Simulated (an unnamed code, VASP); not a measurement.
**One calculation of KCl, two programs**

File INCAR:

```
SYSTEM = KCl
PREC = Accurate
ENCUT = 400
EDIFF = 1E-8
ISMEAR = -1
SIGMA = 0.02
LREAL = .FALSE.
LASPH = .TRUE.
NELM = 120
ALGO = Normal
ISIF = 2
LWAVE = .FALSE.
LCHARG = .FALSE.
GGA = PS
LEFG = .TRUE.
NBANDS = 15
GGA_COMPAT = .FALSE.
```

KPOINTS

```
Automatic mesh
0
G
  7 7 7
  0 0 0
```

POSCAR

```
KCl
1.0
    3.7430200000      0.0000000000      0.0000000000
    0.0000000000      3.7430200000      0.0000000000
    0.0000000000      0.0000000000      3.6340000000
K Cl
1 1
Direct
    0.0000000000      0.0000000000      0.0000000000
    0.5000000000      0.5000000000      0.5000000000
```

Input for the unnamed code:

```yaml
crystal:
  lattice:
    - [3.74302, 0.0, 0.0]
    - [0.0, 3.74302, 0.0]
    - [0.0, 0.0, 3.634]
  atoms:
    - { symbol: K, position: [0.0, 0.0, 0.0] }
    - { symbol: Cl, position: [0.5, 0.5, 0.5] }
kpoints:
  mp_grid: { grid: [7, 7, 7] }
scf:
  occupations: { method: fermi_dirac, width: 0.02 }
hamiltonian:
  xc: pbesol
  pseudopotentials: { kind: all_electron, datasets: crystal }
output:
  forces: true
  stress: true
  eigenvalues: true
  efg: { contact_densities: true }
```

Change from the starting cell: equal xx and yy strain of +3 %, crystal datasets.

Alike in both runs: task electric field gradients; functional PBEsol; k mesh 7 × 7 × 7; occupations fermi-dirac, width 0.02 eV; no spin polarisation.

|  | VASP | unnamed code |
| --- | --- | --- |
| version | VASP 6.6.1 | unnamed code |
| potentials or method | VASP PAW PBE potentials, release 64 (K_sv, Cl), cutoff 400 eV | all-electron PAW with datasets made for the crystal, scalar-relativistic |

The unnamed code gave:

| Quantity | Value |
| --- | --- |
| gap on the k mesh at the Fermi level (eV) | 4.99 |
| pressure (GPa) | 0.6 |
| traceless stress, the component that is largest in VASP (GPa) | 0.94 |
| size of Vzz on the site where it differs most (V/Å²) | 7.7 |

Question: Which values does VASP return?

Answer: gap on the k mesh at the Fermi level (eV): 4.98; pressure (GPa): 0.7; traceless stress, the component that is largest in VASP (GPa): 0.94; size of Vzz on the site where it differs most (V/Å²): 7.5.

VASP's potentials were made for PBE, not for PBEsol. The unnamed code ran all-electron here, and VASP with PAW potentials.

Cost of the runs:

|  | unnamed code | VASP |
| --- | --- | --- |
| wall time | 3.3 s | not given |
| run on | 1 thread | 1 core |
| processor | Arm Neoverse V2 | Intel Xeon 8259CL |
| launch command | `dft run input.yaml --threads 1 --pin off --max-ram 3072MiB --backend cpu --events-out ev --progress --plain --runs-dir out` | `mpirun -np 1 vasp_std > vasp.out` |

Each run was timed once on a shared host, so it is rough. A run may also have computed things that aren't shown. The unnamed code was a development build.
